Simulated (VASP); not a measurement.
# Mn (P6_3/mmc) in VASP: further runs, part 2 of 2

VASP 6.6.1.

### 3 Single point, PBEsol

This run uses another cell than the first one, of 10.33 Å³/atom, 1.042 times its volume.

INCAR

```
SYSTEM = Mn
ALGO = Normal ; EDIFF = 1E-6
ENCUT = 520 ; GGA = PS
ISIF = 2 ; ISMEAR = -1
LASPH = .TRUE. ; LCHARG = .FALSE.
LREAL = .FALSE. ; LWAVE = .FALSE.
NBANDS = 34 ; NELM = 80
PREC = Accurate ; SIGMA = 0.1
```

KPOINTS

```
k-points
0
G
  16 16 5
  0 0 0
```

POSCAR

```
Mn
1.0
    2.4550457766      0.0000000000      0.0000000000
   -1.2275228883      2.1261320100      0.0000000000
    0.0000000000      0.0000000000      7.9176401885
Mn
4
Direct
    1.0000000000      0.0000000000      1.0000000000
    1.0000000000      0.0000000000      0.5000000000
    0.3333333333      0.6666666667      0.2500000000
    0.6666666667      0.3333333333      0.7500000000
```

Potentials or basis: VASP PAW PBE potentials, release 64 (Mn_pv).

The run is started by

```sh
> cat potpaw_PBE.64/Mn_pv/POTCAR > POTCAR
> mpirun -np 1 vasp_std > vasp.out
```

It took 76 s on 1 thread of Intel Xeon Platinum 8488C (Sapphire Rapids), shared host; peak memory 0.21 GiB.

It converged, with:

| Property | Result |
| --- | --- |
| Free energy | -38.9107 eV |
| Pressure | -0.1 GPa |
| Band gap on the k mesh | zero (band 26 reaches 12.23 eV, above the bottom of band 27 at 9.93 eV) |

Stress tensor (GPa, compression positive):
```
-0.04  0.00  0.00
 0.00 -0.04  0.00
 0.00  0.00 -0.18
```

Levels at points of the mesh, in eV from the Fermi level:
```csv
k point,band 22,band 23,band 24,band 25,band 26,band 27,band 28,band 29,band 30,band 31
"(0.00, 0.00, 0.00)",-1.24,-1.06,-0.82,-0.82,-0.74,-0.74,0.25,0.25,0.73,0.73
"(0.50, 0.00, 0.00)",-1.33,-0.58,0.11,0.12,1.40,1.85,1.86,1.96,1.97,2.09
```

Caveat: the PAW data sets were made with another functional, which shifts forces and pressure a little; the run has no spin polarisation. Spin polarisation is off, so any magnetic state and its effect on volume and gap are missing.

### 4 Single point, PBEsol, collinear spin, ferromagnetic start

This run uses another cell than the first one, of 10.32 Å³/atom, 1.041 times its volume.

INCAR

```
SYSTEM = Mn
PREC = Accurate
ENCUT = 520
EDIFF = 1E-6
ISMEAR = -1
SIGMA = 0.05
LREAL = .FALSE.
LASPH = .TRUE.
NELM = 150
ALGO = Normal
ISIF = 2
LWAVE = .FALSE.
LCHARG = .FALSE.
ISPIN = 2
MAGMOM = 3 3 3 3
LORBIT = 11
LMAXMIX = 4
GGA = PS
NBANDS = 38
```

KPOINTS

```
Automatic mesh
0
G
  16 16 5
  0 0 0
```

POSCAR

```
Mn
1.0
    2.4538495942      0.0000000000      0.0000000000
   -1.2269247971      2.1250960857      0.0000000000
    0.0000000000      0.0000000000      7.9167930197
Mn
4
Direct
    1.0000000000      0.0000000000      0.0000000000
    1.0000000000      1.0000000000      0.5000000000
    0.3333333333      0.6666666667      0.2500000000
    0.6666666667      0.3333333333      0.7500000000
```

Potentials or basis: VASP PAW PBE potentials, release 64 (Mn_pv).

The run is started by

```sh
> cat potpaw_PBE.64/Mn_pv/POTCAR > POTCAR
> mpirun -np 1 vasp_std > vasp.out
```

OUTCAR:

```text
SYSTEM = Mn
   PREC = Accurate
   ENCUT = 520
   EDIFF = 1E-6
   ISMEAR = -1
   LREAL = .FALSE.
   LASPH = .TRUE.
   NELM = 150
   ISIF = 2
   ISPIN = 2
   LORBIT = 11
   GGA = PS

 ion  position               nearest neighbor table
   1  0.000  0.000  0.000-   3 2.43   4 2.43   4 2.43   3 2.43   4 2.43   3 2.43
   2  0.000  0.000  0.500-   3 2.43   4 2.43   4 2.43   3 2.43   4 2.43   3 2.43
   3  0.333  0.667  0.250-   1 2.43   2 2.43   1 2.43   2 2.43   1 2.43   2 2.43
   4  0.667  0.333  0.750-   1 2.43   2 2.43   1 2.43   2 2.43   1 2.43   2 2.43

  LATTYP: Found a hexagonal cell.
 ALAT       =     2.4538495942
 C/A-ratio  =     3.2262747637

  Lattice vectors:

 A1 = (   2.4538495942,   0.0000000000,   0.0000000000)
 A2 = (  -1.2269247971,   2.1250960857,   0.0000000000)
 A3 = (   0.0000000000,   0.0000000000,   7.9167930197)
[... 2197 lines left out ...]
     0.000000000  0.000000000  7.916793020     0.000000000  0.000000000  0.126313773

 POSITION                                       TOTAL-FORCE (eV/Angst)
 -----------------------------------------------------------------------------------
      0.00000      0.00000      0.00000        -0.000000      0.000000     -0.000000
      0.00000      0.00000      3.95840        -0.000000      0.000000     -0.000000
     -0.00000      1.41673      1.97920         0.000000     -0.000000      0.000000
      1.22692      0.70837      5.93759        -0.000000      0.000000      0.000000
 -----------------------------------------------------------------------------------
    total drift:                                0.000000     -0.000000      0.000000

  FREE ENERGIE OF THE ION-ELECTRON SYSTEM (eV)
  ---------------------------------------------------
  free  energy   TOTEN  =       -38.8494839261 eV

  energy  without entropy=      -38.8093698907  energy(sigma->0) =      -38.82942691

 total charge

# of ion       s       p       d       tot
------------------------------------------
    1        0.446   6.431   5.203  12.081
    2        0.446   6.431   5.203  12.081
    3        0.447   6.433   5.191  12.070
    4        0.447   6.433   5.191  12.070
--------------------------------------------------
tot          1.786  25.728  20.788  48.302

 magnetization (x)

# of ion       s       p       d       tot
------------------------------------------
    1        0.000   0.000   0.001   0.001
    2        0.000   0.000   0.001   0.001
    3       -0.000  -0.000  -0.000  -0.000
    4       -0.000  -0.000  -0.000  -0.000
--------------------------------------------------
tot         -0.000  -0.000   0.000   0.000
```

OSZICAR:

```text
N       E                     dE             d eps       ncg     rms          rms(c)
DAV:   1     0.629322788963E+03    0.62932E+03   -0.28798E+04 14368   0.196E+03
DAV:   2    -0.269555335635E+01   -0.63202E+03   -0.60233E+03 13710   0.538E+02
DAV:   3    -0.413471097914E+02   -0.38652E+02   -0.37019E+02 14448   0.152E+02
[... 13 lines left out ...]
DAV:  17    -0.388494339314E+02   -0.17879E-04   -0.49968E-05 14420   0.782E-02    0.248E-02
DAV:  18    -0.388494711802E+02   -0.37249E-04   -0.61160E-04 16420   0.300E-01    0.102E-02
DAV:  19    -0.388494811512E+02   -0.99711E-05   -0.13673E-04 17776   0.121E-01    0.567E-03
DAV:  20    -0.388494837386E+02   -0.25873E-05   -0.24791E-05 16660   0.410E-02    0.358E-03
DAV:  21    -0.388494839261E+02   -0.18751E-06   -0.33992E-06  8808   0.140E-02
   1 F= -.38849484E+02 E0= -.38829427E+02  d E =-.401140E-01  mag=     0.0000
```

Wall time 8.8 min (1 thread of AMD EPYC 7R13 (Zen 3), shared host); peak memory 0.26 GiB.

What came out:

```
Free energy                                           : -38.8495 eV
Pressure                                              : -0.1 GPa
Band gap on the k mesh                                : zero (filled and empty bands overlap)
Net moment                                            : 0.00 μB per cell
Valence electrons inside the program's atomic spheres : Mn 12.08, 12.07
```

Stress tensor (GPa, compression positive):
```
-0.16  0.00  0.00
 0.00 -0.16  0.00
 0.00  0.00  0.01
```

Caveat: the starting moments collapsed, and a magnetic state may lie lower; the PAW data sets were made with another functional, which shifts forces and pressure a little.
